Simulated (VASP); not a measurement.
Wanted: the native input for a VASP 6.6.1 run.

```
Task                   : single point
Functional             : LDA
Potentials or basis    : VASP PAW LDA potentials, release 64 (Li_sv, Nb_sv, O)
Cutoff                 : 750 eV
k mesh                 : 6 × 6 × 6
Occupations            : gaussian, width 0.05 eV
Spin                   : no spin polarisation
Dipole correction      : no
Further INCAR settings : ALGO = Normal; EDIFF = 1e-06; NBANDS = 45
```

The structure of LiNbO3 lies in POSCAR:

```
LiNbO3
1.0
    2.5731524092      1.4856102361      4.6345932051
   -2.5731524092      1.4856102361      4.6345932051
    0.0000000000     -2.9712204722      4.6345932051
Li Nb O
2 2 6
Direct
    0.2820532489      0.2820532489      0.2820532489
    0.7820532489      0.7820532489      0.7820532489
    0.9985425380      0.9985425380      0.9985425380
    0.4985425380      0.4985425380      0.4985425380
    0.1062571809      0.3667678423      0.7180491900
    0.7180491900      0.1062571809      0.3667678423
    0.3667678423      0.7180491900      0.1062571809
    0.2180491900      0.8667678423      0.6062571809
    0.8667678423      0.6062571809      0.2180491900
    0.6062571809      0.2180491900      0.8667678423
```

These files were run (other wordings do the same):

INCAR

```
SYSTEM = LiNbO3
PREC = Accurate ; ENCUT = 750
EDIFF = 1E-6 ; ISMEAR = 0
SIGMA = 0.05 ; LREAL = .False.
LASPH = .True. ; NELM = 120
ALGO = Normal ; ISIF = 2
LWAVE = .False. ; LCHARG = .True.
LELF = .True. ; LVHAR = .True.
NBANDS = 45 ; GGA_COMPAT = .False.
```

KPOINTS

```
regular mesh
0
Gamma
  6 6 6
  0 0 0
```

Potentials or basis: VASP PAW LDA potentials, release 64 (Li_sv, Nb_sv, O).

Run with:

```sh
$ cat potpaw_LDA.64/Li_sv/POTCAR potpaw_LDA.64/Nb_sv/POTCAR potpaw_LDA.64/O/POTCAR > POTCAR
$ mpirun -np 1 vasp_std > vasp.out
```

It gave:

* Pressure: -9.9 GPa
* Largest force: 0.535 eV/Å
* Band gap on the k mesh: 3.30 eV (least direct gap 3.32 eV)

Caveat: the cell stands under tension.

Run time: 13 min on 1 thread of Oxide Virtual Turin-like Processor (shared host), peak memory 0.37 GiB.
